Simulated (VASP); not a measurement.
# Sr4Ti5O12 in VASP: notebook

The runs below take Sr4Ti5O12 through single point, with PBE.

Everything below comes from runs of VASP 6.6.1. Logs are shortened: lines on timing, memory, paths and dates and some standing lists are left out, and cuts for length are marked.

### 1 The cell of the first run

The cell holds a slab with vacuum, 21 atoms: a = 5.523 Å, b = 7.810 Å, c = 15.142 Å, α = 90.00°, β = 90.00°, γ = 90.00°.

### 2 Single point, PBE, collinear spin

Input file INCAR:

```
SYSTEM = Sr4Ti5O12
PREC = Accurate
ENCUT = 520
EDIFF = 1E-6
ISMEAR = -1
SIGMA = 0.05
LREAL = .False.
LASPH = .True.
NELM = 200
ALGO = Normal
ISIF = 2
LWAVE = .False.
LCHARG = .True.
ISPIN = 2
MAGMOM = 0 0 0 0 0 0 0 0 1 0 0 0 0 0 0 0 0 0 0 0 0
LORBIT = 11
LMAXMIX = 4
GGA = PE
LELF = .True.
LVHAR = .True.
NBANDS = 106
GGA_COMPAT = .False.
NELMDL = -8
```

Input file KPOINTS:

```
Automatic mesh
0
Gamma
  3 2 1
  0 0 0
```

Input file POSCAR:

```
Sr4Ti5O12
1.0
    5.5225040000      0.0000000000      0.0000000000
    0.0000000000      7.8100000000      0.0000000000
    0.0000000000      0.0000000000     15.1418780000
Sr Ti O
4 5 12
Direct
    0.0000000000      0.0000000000      0.0660420000
    0.5462273604     -0.0185884340      0.2569703417
    0.0000000000      0.5000000000      0.0660420000
    0.5463469225      0.5187046569      0.2569185675
    0.5000000000      0.2500000000      0.0660420000
    0.0229101188      0.2499599518      0.2496832722
    0.5000000000      0.7500000000      0.0660420000
    0.0283891413      0.7499696221      0.2529549560
    0.5266077928      0.2497249461      0.4139896655
    0.7304707233      0.2500028419      0.1518227338
    0.2003412255      0.2499700534      0.1132534522
    0.5000000000      0.0000000000      0.0660420000
    0.2995765864      0.2499381529      0.3264262410
    0.7940728444      0.2499205904      0.3444837793
    0.0276709361      0.0088922499      0.2279794653
    0.7410735133      0.7500205208      0.1455429634
    0.1990396121      0.7500216262      0.1098035620
    0.5000000000      0.5000000000      0.0660420000
    0.3071599860      0.7500272194      0.3083036791
    0.7927738891      0.7500676822      0.3286715599
    0.0277169900      0.4910619214      0.2279813785
```

Potentials or basis: VASP PAW PBE potentials, release 64 (Sr_sv, Ti_sv, O).

Command:

```
cat potpaw_PBE.64/Sr_sv/POTCAR potpaw_PBE.64/Ti_sv/POTCAR potpaw_PBE.64/O/POTCAR > POTCAR
mpirun -np 1 vasp_std > vasp.out
```

OUTCAR:

```text
SYSTEM = Sr4Ti5O12
   PREC = Accurate
   ENCUT = 520
   EDIFF = 1E-6
   ISMEAR = -1
   LREAL = .False.
   LASPH = .True.
   NELM = 200
   ISIF = 2
   ISPIN = 2
   LORBIT = 11
   GGA = PE
   NELMDL = -8

 ion  position               nearest neighbor table
   1  0.000  0.000  0.066-  17 2.34  11 2.36  15 2.46  16 2.70  12 2.76  12 2.76  10 2.78   7 3.38
                             5 3.38   7 3.38   5 3.38   6 3.40   8 3.44   2 3.83   3 3.90   3 3.90
   2  0.546  0.981  0.257-  19 2.37  20 2.51  16 2.70  15 2.70  13 2.71  10 2.82  14 2.83  15 2.91
                            12 2.91   9 3.17   8 3.22   6 3.37   8 3.38   7 3.42  17 3.45   6 3.57
   3  0.000  0.500  0.066-  17 2.34  11 2.36  21 2.46  16 2.70  18 2.76  18 2.76  10 2.78   7 3.38
                             5 3.38   7 3.38   5 3.38   6 3.40   8 3.44   4 3.83   1 3.90   1 3.90
   4  0.546  0.519  0.257-  19 2.37  20 2.51  16 2.70  21 2.70  13 2.71  10 2.82  14 2.83  18 2.91
                            21 2.91   9 3.18   8 3.22   6 3.37   8 3.38   7 3.42  17 3.45   6 3.57
   5  0.500  0.250  0.066-  11 1.80  10 1.82  12 1.95  18 1.95   1 3.38   3 3.38   1 3.38   3 3.38
                             4 3.58   2 3.58
   6  0.023  0.250  0.250-  15 1.91  21 1.91  14 1.91  13 1.92  10 2.19  11 2.29   2 3.37   4 3.37
                             1 3.40   3 3.40   2 3.57   4 3.57
   7  0.500  0.750  0.066-  17 1.79  16 1.79  12 1.95  18 1.95   1 3.38   3 3.38   1 3.38   3 3.38
                             4 3.42   2 3.42
   8  0.028  0.750  0.253-  20 1.73  19 1.75  21 2.06  15 2.06  16 2.27  17 2.36   4 3.22   2 3.22
                             4 3.38   2 3.38   3 3.44   1 3.44
   9  0.527  0.250  0.414-  14 1.81  13 1.82   2 3.17   4 3.18
  10  0.730  0.250  0.152-   5 1.82   6 2.19   3 2.78   1 2.78   4 2.82   2 2.82
  11  0.200  0.250  0.113-   5 1.80   6 2.29   1 2.36   3 2.36
  12  0.500  0.000  0.066-   5 1.95   7 1.95   1 2.76   1 2.76   2 2.91
  13  0.300  0.250  0.326-   9 1.82   6 1.92   2 2.71   4 2.71
  14  0.794  0.250  0.344-   9 1.81   6 1.91   2 2.83   4 2.83
  15  0.028  0.009  0.228-   6 1.91   8 2.06   1 2.46   2 2.70   2 2.91
  16  0.741  0.750  0.146-   7 1.79   8 2.27   4 2.70   2 2.70   1 2.70   3 2.70
  17  0.199  0.750  0.110-   7 1.79   1 2.34   3 2.34   8 2.36   4 3.45   2 3.45
  18  0.500  0.500  0.066-   5 1.95   7 1.95   3 2.76   3 2.76   4 2.91
  19  0.307  0.750  0.308-   8 1.75   2 2.37   4 2.37
  20  0.793  0.750  0.329-   8 1.73   2 2.51   4 2.51
  21  0.028  0.491  0.228-   6 1.91   8 2.06   3 2.46   4 2.70   4 2.91

  LATTYP: Found a simple orthorhombic cell.
 ALAT       =     5.5225040000
 B/A-ratio  =     1.4142135524
 C/A-ratio  =     2.7418500738

  Lattice vectors:

 A1 = (   5.5225040000,   0.0000000000,   0.0000000000)
 A2 = (   0.0000000000,   7.8100000000,   0.0000000000)
 A3 = (   0.0000000000,   0.0000000000,  15.1418780000)

Analysis of symmetry for initial positions (statically):
=====================================================================
 Subroutine PRICEL returns:
 Original cell was already a primitive cell.

 Routine SETGRP: Setting up the symmetry group for a
 simple orthorhombic supercell.

 Subroutine GETGRP returns: Found  1 space group operations
 (whereof  1 operations were pure point group operations)
 out of a pool of  8 trial point group operations.

The static configuration has the point symmetry C_1 .

Analysis of symmetry for dynamics (positions and initial velocities):
=====================================================================
 Subroutine PRICEL returns:
 Original cell was already a primitive cell.

 Routine SETGRP: Setting up the symmetry group for a
 simple orthorhombic supercell.

 Subroutine GETGRP returns: Found  1 space group operations
 (whereof  1 operations were pure point group operations)
 out of a pool of  8 trial point group operations.

The dynamic configuration has the point symmetry C_1 .

Analysis of structural, dynamic, and magnetic symmetry:
=====================================================================
 Subroutine PRICEL returns:
 Original cell was already a primitive cell.

 Routine SETGRP: Setting up the symmetry group for a
 simple orthorhombic supercell.

 Subroutine GETGRP returns: Found  1 space group operations
 (whereof  1 operations were pure point group operations)
 out of a pool of  8 trial point group operations.

The overall configuration has the point symmetry C_1 .

 Subroutine INISYM returns: Found  1 space group operations
 (whereof  1 operations are pure point group operations),
 and found     1 'primitive' translations

----------------------------------------------------------------------------------------

                                     Primitive cell

[... 104 lines left out ...]
   LASPH  =      T    aspherical Exc in radial PAW
   ENCUT  =  520.0 eV  38.22 Ry    6.18 a.u.  10.27 14.52 28.15*2*pi/ulx,y,z
   NELM   =    200;   NELMIN=  2; NELMDL= -8     # of ELM steps
   EDIFF  = 0.1E-05   stopping-criterion for ELM
   LREAL  =      F    real-space projection
   EDIFFG = 0.1E-04   stopping-criterion for IOM
   NSW    =      0    number of steps for IOM
   IBRION =     -1    ionic relax: 0-MD 1-quasi-New 2-CG
   NFREE  =      0    steps in history (QN), initial steepest desc. (CG)
   ISIF   =      2    stress and relaxation
   ISYM   =      2    0-nonsym 1-usesym 2-fastsym
   POTIM  = 0.5000    time-step for ionic-motion
   TEBEG  =    0.0;   TEEND  =   0.0 temperature during run
   PSTRESS=    0.0 pullay stress
   NELECT =     172.0000    total number of electrons
   NUPDOWN=      -1.0000    fix difference up-down
   EMIN   =  10.00;   EMAX   =-10.00  energy-range for DOS
   EFERMI =   0.00;   METHOD = LEGACY
   ISMEAR =    -1;   SIGMA  =   0.05  broadening in eV -4-tet -1-fermi 0-gaus
   EFERMI_NEDOS =   21; number of points for ismear=-14 and -15
   IALGO  =     38    algorithm
   IMIX   =      4    mixing-type and parameters
     AMIX     =   0.40;   BMIX     =  1.00
     AMIX_MAG =   1.60;   BMIX_MAG =  1.00
  volume/ion in A,a.u.               =      31.10       209.87
  Fermi-wavevector in a.u.,A,eV,Ry     =   1.049370  1.983022 14.982432  1.101178
  Thomas-Fermi vector in A             =   2.184330
   LORBIT       =     11    0 simple, 1 ext, 2 COOP (PROOUT), +10 PAW based schemes
   GGA     = PE    functional components
   LHFCALC =     F    Hartree Fock is set to
   AEXX    =    0.0000 exact exchange contribution
   IVDW    =     0    specifies the selected vdW correction
   LEPSILON=     F    determine dielectric tensor
   LRPA    =     F    only Hartree local field effects (RPA)
 spin polarized calculation
  energy-cutoff  :      520.00
  volume of cell :      653.08
 maximum number of plane-waves:     17634
 NGX is ok and might be reduce to    42

 number of electron     172.0000012 magnetization       0.1053944

 number of electron     172.0000012 magnetization      -1.4009502

 Free energy of the ion-electron system (eV)
  ---------------------------------------------------
  ext. energy  EPLUGINS =         0.00000000
  ---------------------------------------------------
  free energy    TOTEN  =      -158.81207196 eV

  energy without entropy =     -158.77653165  energy(sigma->0) =     -158.79430181

 E-fermi :   0.6831     XC(G=0):  -5.7011

 val. band max:        0.6316333962   @ k =   0.0000   0.5000   0.0000
 cond. band min:       0.7253457842   @ k =   0.0000   0.0000   0.0000
 fundamental gap:      0.0937123881
 Fermi energy:         0.6831269048

 spin component 1

 k-point     1 :       0.0000    0.0000    0.0000
  band No.  band energies     occupation
      1     -58.1196      1.00000
      2     -57.4357      1.00000
      3     -57.2785      1.00000
      4     -57.2535      1.00000
      5     -56.6013      1.00000
      6     -34.5271      1.00000
[... 393 lines left out ...]
     97       2.2527      0.00000
     98       2.2862      0.00000
 Fermi energy:         0.6831269048

 spin component 2

 k-point     1 :       0.0000    0.0000    0.0000
  band No.  band energies     occupation
      1     -57.9789      1.00000
      2     -57.7446      1.00000
      3     -57.5799      1.00000
      4     -57.1486      1.00000
      5     -56.6017      1.00000
      6     -34.5414      1.00000
[... 393 lines left out ...]
     97       2.1633      0.00000
     98       2.1778      0.00000
 [bands above 98 left out]

------------------------ aborting loop because EDIFF is reached ----------------------------------------

  FORCE on cell =-STRESS in cart. coord.  units (eV):
  Direction    XX          YY          ZZ          XY          YZ          ZX
  --------------------------------------------------------------------------------------
  -------------------------------------------------------------------------------------
  Total       16.3299006     11.3120379      0.1382434      0.0002401     -0.0080921     -0.0495584
  in kB       40.0615094     27.7513821      0.3391471      0.0005890     -0.0198520     -0.1215797
  external PRESSURE =      22.7173462 kB  Pullay stress =       0.0000000 kB

 VOLUME and BASIS-vectors are now :
 -----------------------------------------------------------------------------
  energy-cutoff  :      520.00
  volume of cell :      653.08
      direct lattice vectors                 reciprocal lattice vectors
     5.522504000  0.000000000  0.000000000     0.181077279  0.000000000  0.000000000
     0.000000000  7.810000000  0.000000000     0.000000000  0.128040973  0.000000000
     0.000000000  0.000000000 15.141878000     0.000000000  0.000000000  0.066042006

 POSITION                                       TOTAL-FORCE (eV/Angst)
 -----------------------------------------------------------------------------------
      0.00000      0.00000      1.00000        -0.497707     -0.020171      0.170170
      3.01654      7.66482      3.89101        -0.005983     -0.038119      0.086921
      0.00000      3.90500      1.00000        -0.496237      0.020281      0.168750
      3.01720      4.05108      3.89023        -0.011418      0.033825      0.095269
      2.76125      1.95250      1.00000         0.377599     -0.003606      1.784106
      0.12652      1.95219      3.78067        -0.044436     -0.003731     -0.257334
[... 13 lines left out ...]
      4.37810      5.85803      4.97670         0.001214     -0.001841      0.018029
      0.15307      3.83519      3.45207         0.021634     -0.159684      0.046681
 -----------------------------------------------------------------------------------
    total drift:                                0.000146      0.000106     -0.000723

  FREE ENERGIE OF THE ION-ELECTRON SYSTEM (eV)
  ---------------------------------------------------
  free  energy   TOTEN  =      -158.8120719649 eV

  energy  without entropy=     -158.7765316528  energy(sigma->0) =     -158.79430181

 total charge

# of ion       s       p       d       tot
------------------------------------------
    1        2.014   5.793   0.272   8.080
    2        2.005   5.797   0.236   8.038
    3        2.014   5.793   0.272   8.080
    4        2.005   5.797   0.236   8.037
    5        2.244   6.253   1.961  10.457
    6        2.210   6.261   1.776  10.247
[... 13 lines left out ...]
   20        1.583   3.429   0.000   5.013
   21        1.564   3.477   0.000   5.041
--------------------------------------------------
tot         38.099  95.985  10.797 144.881

 magnetization (x)

# of ion       s       p       d       tot
------------------------------------------
    1       -0.004  -0.008  -0.009  -0.021
    2       -0.001  -0.001  -0.005  -0.007
    3       -0.004  -0.008  -0.009  -0.021
    4        0.000   0.001   0.004   0.005
    5       -0.019  -0.019  -0.289  -0.326
    6        0.001   0.002   0.132   0.135
[... 13 lines left out ...]
   20        0.000   0.000   0.000   0.000
   21       -0.000  -0.005   0.000  -0.006
--------------------------------------------------
tot         -0.050  -0.071  -0.356  -0.477
```

Run time: 23 min. Hardware: 1 thread of AMD EPYC 9R45 (Zen 5), shared host; peak memory 1.1 GiB.

Results:

| Property | Result |
| --- | --- |
| Free energy | -158.8121 eV |
| Largest force | 1.824 eV/Å |
| Net moment | -1.40 μB per cell |
| Site moments | Sr -0.02, -0.01, +0.01 (each value once); Ti -0.33, +0.14, -0.32, -0.00, +0.10; O +0.01, -0.01, +0.00, -0.00 (each value once) μB |
| Valence electrons inside the program's atomic spheres | Sr 8.08, 8.04 (each value once); Ti 10.46, 10.25, 10.51, 10.53, 10.39; O 5.03, 5.07, 5.05, 5.04, 5.08, 5.01 (each value once) |

Forces on the atoms (eV/Å):
```
Sr  -0.498 -0.020  0.170
Sr  -0.006 -0.038  0.087
Sr  -0.496  0.020  0.169
Sr  -0.011  0.034  0.095
Ti   0.378 -0.004  1.784
Ti  -0.044 -0.004 -0.257
Ti   0.234  0.004  0.635
Ti  -0.017  0.003 -0.025
Ti   0.038 -0.006 -0.370
O    0.051  0.002  0.052
O   -0.056  0.005  0.080
O    0.197  0.110 -1.573
O    0.409  0.006  0.314
O   -0.422  0.006  0.220
O    0.023  0.161  0.050
O    0.062 -0.002  0.010
O   -0.050 -0.003  0.057
O    0.197 -0.111 -1.571
O   -0.011 -0.001  0.009
O    0.001 -0.002  0.018
O    0.022 -0.160  0.047
```

Levels at points of the mesh, in eV from the Fermi level:
Spin up:
```csv
k point,band 82,band 83,band 84,band 85,band 86,band 87,band 88,band 89
"(0.00, 0.00, 0.00)",-2.67,-2.54,-2.10,-0.53,-0.06,0.04,0.51,0.62
"(0.00, 0.50, 0.00)",-2.70,-2.59,-2.07,-0.50,-0.05,0.42,0.44,0.60
```
Spin down:
| k point | band 85 | band 86 | band 87 | band 88 | band 89 | band 90 |
| --- | --- | --- | --- | --- | --- | --- |
| (0.00, 0.00, 0.00) | -0.77 | -0.45 | -0.16 | 0.22 | 0.46 | 0.64 |
| (0.00, 0.50, 0.00) | -0.49 | -0.44 | -0.42 | 0.22 | 0.63 | 0.70 |

Caveat: the k points lie up to 0.40 Å⁻¹ apart; a moment this small can come from the mesh or the smearing; there is no dipole correction, which matters where the two faces differ; semilocal functionals often make such compounds metallic where correlation or magnetic order opens a gap, which also shifts bond lengths.

### 3 Single point, PBE, collinear spin

Input file INCAR:

```
PREC = Accurate
ENCUT = 520
EDIFF = 1E-6
ISMEAR = -1
SIGMA = 0.05
LREAL = False
LASPH = True
NELM = 200
ALGO = Normal
ISIF = 2
LWAVE = False
LCHARG = True
ISPIN = 2
MAGMOM = 0 0 0 0 0 0 0 0 1 0 0 0 0 0 0 0 0 0 0 0 0
LORBIT = 11
LMAXMIX = 4
GGA = PE
LELF = True
LVHAR = True
NBANDS = 106
GGA_COMPAT = False
NELMDL = -8
```

Input file KPOINTS:

```
regular mesh
0
Gamma
  3 2 1
```

Input file POSCAR:

```
Sr4Ti5O12
1.0
    5.5225040000      0.0000000000      0.0000000000
    0.0000000000      7.8100000000      0.0000000000
    0.0000000000      0.0000000000     15.1418780000
Sr Ti O
4 5 12
Direct
    0.0000000000      0.0000000000      0.0660420100
    0.4544068465      0.0188286947      0.2565586568
    0.0000000000      0.5000000000      0.0660420100
    0.4543865630      0.4811812781      0.2565814322
    0.5000000000      0.2500000000      0.0660420100
   -0.0283469160      0.2499982328      0.2527755389
    0.5000000000      0.7500000000      0.0660420100
   -0.0213367009      0.7500004000      0.2496438368
    0.4743329294      0.7500532545      0.4139766330
    0.8005356638      0.2499957906      0.1103330164
    0.2585039991      0.2500056383      0.1453852323
    0.5000000000      0.0000000000      0.0660420100
    0.2082091375      0.2499851847      0.3281138535
    0.6937276252      0.2500011307      0.3086515775
   -0.0285635868     -0.0092352375      0.2280196774
    0.8008094739      0.7500009962      0.1120834211
    0.2695513861      0.7500049087      0.1524068024
    0.5000000000      0.5000000000      0.0660420100
    0.2070000648      0.7500023808      0.3443468553
    0.7013566406      0.7500128329      0.3266241416
   -0.0285408695      0.5092377667      0.2280283791
```

Potentials or basis: VASP PAW PBE potentials, release 64 (Sr_sv, Ti_sv, O).

Command:

```
cat potpaw_PBE.64/Sr_sv/POTCAR potpaw_PBE.64/Ti_sv/POTCAR potpaw_PBE.64/O/POTCAR > POTCAR
mpirun -np 1 vasp_std > vasp.out
```

Wall time 48 min (1 thread of Oxide Virtual Turin-like, shared host); peak memory 1.1 GiB.

It converged, with:

```
Free energy                                           : -158.8126 eV
Largest force                                         : 1.838 eV/Å
Net moment                                            : -1.43 μB per cell
Site moments                                          : Sr -0.02, +0.01, -0.01 (each value once); Ti -0.32, -0.00, -0.34, +0.13, +0.10; O -0.01, +0.01, +0.00, -0.00 (each value once) μB
Valence electrons inside the program's atomic spheres : Sr 8.08, 8.04 (each value once); Ti 10.51, 10.53, 10.45, 10.25, 10.39; O 5.08, 5.05, 5.03, 5.01, 5.04, 5.07 (each value once)
```

Forces in eV/Å, atoms in the order of the input:
```
Sr   0.503  0.056  0.156
Sr   0.022  0.029  0.119
Sr   0.502 -0.056  0.159
Sr   0.021 -0.025  0.120
Ti  -0.225  0.002  0.639
Ti  -0.004  0.000 -0.001
Ti  -0.394 -0.002  1.795
Ti   0.018 -0.003 -0.212
Ti  -0.027 -0.012 -0.377
O    0.040  0.001  0.043
O   -0.056 -0.001 -0.008
O   -0.208 -0.111 -1.557
O   -0.003  0.001  0.028
O    0.006  0.000 -0.006
O   -0.013 -0.132  0.026
O    0.035  0.002  0.081
O   -0.004  0.001  0.007
O   -0.208  0.110 -1.557
O    0.411  0.005  0.223
O   -0.403  0.004  0.291
O   -0.013  0.130  0.029
```

Levels at points of the mesh, in eV from the Fermi level:
Spin up:
| k point | band 82 | band 83 | band 84 | band 85 | band 86 | band 87 | band 88 | band 89 |
| --- | --- | --- | --- | --- | --- | --- | --- | --- |
| (0.00, 0.00, 0.00) | -2.66 | -2.54 | -2.09 | -0.52 | -0.05 | 0.04 | 0.51 | 0.63 |
| (0.00, 0.50, 0.00) | -2.69 | -2.59 | -2.06 | -0.49 | -0.04 | 0.42 | 0.45 | 0.61 |
Spin down:
```tsv
k point	band 84	band 85	band 86	band 87	band 88	band 89	band 90	band 91
(0.00, 0.00, 0.00)	-2.09	-0.77	-0.45	-0.17	0.22	0.45	0.64	0.69
(0.00, 0.50, 0.00)	-2.06	-0.49	-0.44	-0.42	0.22	0.64	0.70	0.88
```

Caveat: the k points lie up to 0.40 Å⁻¹ apart; a moment this small can come from the mesh or the smearing; there is no dipole correction, which matters where the two faces differ; semilocal functionals often make such compounds metallic where correlation or magnetic order opens a gap, which also shifts bond lengths.
